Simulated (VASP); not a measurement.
# V2N3 (Cm) in VASP: a series of runs, part 2 of 2

VASP 6.6.1. The steps go on from the part before.

## 3. Single point, PBEsol (atom 3 (N) moved +0.200 Å towards its neighbour atom 1 (V) at 2.020 Å)

INCAR reads:

```
SYSTEM = V2N3
  ALGO = Normal
  EDIFF = 1E-6
  ENCUT = 520
  GGA = PS
  ISIF = 2
  ISMEAR = 0
  LASPH = .TRUE.
  LCHARG = .FALSE.
  LREAL = .FALSE.
  LWAVE = .FALSE.
  NBANDS = 28
  NELM = 100
  PREC = Accurate
  SIGMA = 0.15
```

KPOINTS reads:

```
k-points
0
G
  18 18 8
  0 0 0
```

POSCAR reads:

```
V2N3
1.0
    2.7797869938      0.0000000000      0.0000000000
   -1.3898934969      2.4073661537      0.0000000000
    0.0000000000      0.0000000000      6.1963538749
V N
2 3
Direct
    0.6666666667      0.3333333333      0.3021155180
    0.3333333333      0.6666666667      0.6978844820
   -0.0330081038     -0.0660162075      0.4804046255
    0.0000000000      0.0000000000      0.1074399115
    0.0000000000      0.0000000000      0.8925600885
```

Potentials or basis: VASP PAW PBE potentials, release 64 (V_sv, N).

Started as:

```
$ cat potpaw_PBE.64/V_sv/POTCAR potpaw_PBE.64/N/POTCAR > POTCAR
$ mpirun -np 1 vasp_std > vasp.out
```

OUTCAR:

```text
SYSTEM = V2N3
   EDIFF = 1E-6
   ENCUT = 520
   GGA = PS
   ISIF = 2
   ISMEAR = 0
   LASPH = .TRUE.
   LREAL = .FALSE.
   NELM = 100
   PREC = Accurate

 ion  position               nearest neighbor table
   1  0.667  0.333  0.302-   3 1.82   4 2.01   4 2.01   4 2.01   3 2.02   3 2.02
   2  0.333  0.667  0.698-   5 2.01   5 2.01   5 2.01   3 2.04   3 2.04   3 2.22
   3  0.967  0.934  0.480-   1 1.82   1 2.02   1 2.02   2 2.04   2 2.04   2 2.22
[... 951 lines left out ...]
  --------------------------------------------------------------------------------------
  -------------------------------------------------------------------------------------
  Total        0.2285726      2.0383386      1.4919264      0.0000000      0.9947534      0.0000000
  in kB        8.8317099     78.7584266     57.6458556      0.0000000     38.4358178      0.0000000
  external PRESSURE =      48.4119974 kB  Pullay stress =       0.0000000 kB

 VOLUME and BASIS-vectors are now :
 -----------------------------------------------------------------------------
  energy-cutoff  :      520.00
  volume of cell :       41.47
      direct lattice vectors                 reciprocal lattice vectors
     2.779786994  0.000000000  0.000000000     0.359739794  0.207695867  0.000000000
    -1.389893497  2.407366154  0.000000000     0.000000000  0.415391734  0.000000000
     0.000000000  0.000000000  6.196353875     0.000000000  0.000000000  0.161385231

 POSITION                                       TOTAL-FORCE (eV/Angst)
 -----------------------------------------------------------------------------------
      1.38989      0.80246      1.87201         0.000000     -1.915108     -1.612211
     -0.00000      1.60491      4.32434        -0.000000     -0.842700     -0.561462
      1.38989      2.24844      2.97676         0.000000      2.694387      2.757512
      0.00000      0.00000      0.66574        -0.000000     -0.005985     -0.313370
      0.00000      0.00000      5.53062        -0.000000      0.069406     -0.270469
 -----------------------------------------------------------------------------------
    total drift:                               -0.000000      0.000010     -0.000069

  FREE ENERGIE OF THE ION-ELECTRON SYSTEM (eV)
  ---------------------------------------------------
  free  energy   TOTEN  =       -49.5406191906 eV

  energy  without entropy=      -49.5149218221  energy(sigma->0) =      -49.52777051
```

OSZICAR:

```text
N       E                     dE             d eps       ncg     rms          rms(c)
DAV:   1     0.511341300602E+03    0.51134E+03   -0.23573E+04 39024   0.164E+03
DAV:   2    -0.165087785613E+02   -0.52785E+03   -0.50864E+03 40160   0.522E+02
DAV:   3    -0.594012716875E+02   -0.42892E+02   -0.41915E+02 45840   0.145E+02
DAV:   4    -0.603317034370E+02   -0.93043E+00   -0.92729E+00 46168   0.217E+01
DAV:   5    -0.603442036535E+02   -0.12500E-01   -0.12493E-01 47912   0.248E+00    0.497E+01
DAV:   6    -0.543470805854E+02    0.59971E+01   -0.11748E+02 51812   0.806E+01    0.199E+01
DAV:   7    -0.516393864961E+02    0.27077E+01   -0.70959E+01 53460   0.674E+01    0.200E+01
DAV:   8    -0.507565673841E+02    0.88282E+00   -0.17768E+01 51176   0.251E+01    0.149E+01
DAV:   9    -0.496314762086E+02    0.11251E+01   -0.61419E+00 53180   0.164E+01    0.445E+00
DAV:  10    -0.495478328621E+02    0.83643E-01   -0.88981E-01 47720   0.717E+00    0.104E+00
DAV:  11    -0.495412325292E+02    0.66003E-02   -0.79956E-02 47052   0.240E+00    0.366E-01
DAV:  12    -0.495406589521E+02    0.57358E-03   -0.88889E-03 48588   0.894E-01    0.157E-01
DAV:  13    -0.495406203120E+02    0.38640E-04   -0.71358E-04 47192   0.265E-01    0.677E-02
DAV:  14    -0.495406315668E+02   -0.11255E-04   -0.22024E-04 49044   0.119E-01    0.450E-02
DAV:  15    -0.495406203030E+02    0.11264E-04   -0.94849E-05 49672   0.904E-02    0.930E-03
DAV:  16    -0.495406197698E+02    0.53325E-06   -0.10613E-05 43208   0.300E-02    0.909E-03
DAV:  17    -0.495406191906E+02    0.57912E-06   -0.42947E-06 33672   0.210E-02
   1 F= -.49540619E+02 E0= -.49527771E+02  d E =-.256974E-01
```

stdout:

```text
POSCAR found type information on POSCAR V N
 POSCAR found :  2 types and       5 ions
 scaLAPACK will be used
 -----------------------------------------------------------------------------
|                                                                             |
|                                                                             |
|     You enforced a specific xc type in the INCAR file but a different       |
|     I HOPE YOU KNOW WHAT YOU ARE DOING!                                     |
|                                                                             |
 -----------------------------------------------------------------------------

 LDA part: xc-table for (Slater+PW92), standard interpolation
 POSCAR, INCAR and KPOINTS ok, starting setup
 FFT: planning ... GRIDC
 FFT: planning ... GRID_SOFT
 FFT: planning ... GRID
 WAVECAR not read
 entering main loop
```

Wall time 5.5 min (1 thread of Intel Xeon 6975P-C (Granite Rapids), shared host); peak memory 0.69 GiB.

Results:

| Item | Value |
| --- | --- |
| Free energy | -49.5406 eV |
| Pressure | 4.8 GPa |
| Largest force | 3.855 eV/Å |
| Band gap on the k mesh | zero (an odd number of electrons rules out a gap without spin polarisation) |

Forces on the atoms (eV/Å):
```
V    0.000 -1.915 -1.612
V    0.000 -0.843 -0.561
N    0.000  2.694  2.758
N    0.000 -0.006 -0.313
N    0.000  0.069 -0.270
```

Caveat: the cell differs from its parent crystal (atom 3 (N) moved +0.200 Å towards its neighbour atom 1 (V) at 2.020 Å); the stress differs along the axes, from 1 to 8 GPa; the PAW data sets were made with another functional, which shifts forces and pressure a little; the run has no spin polarisation.
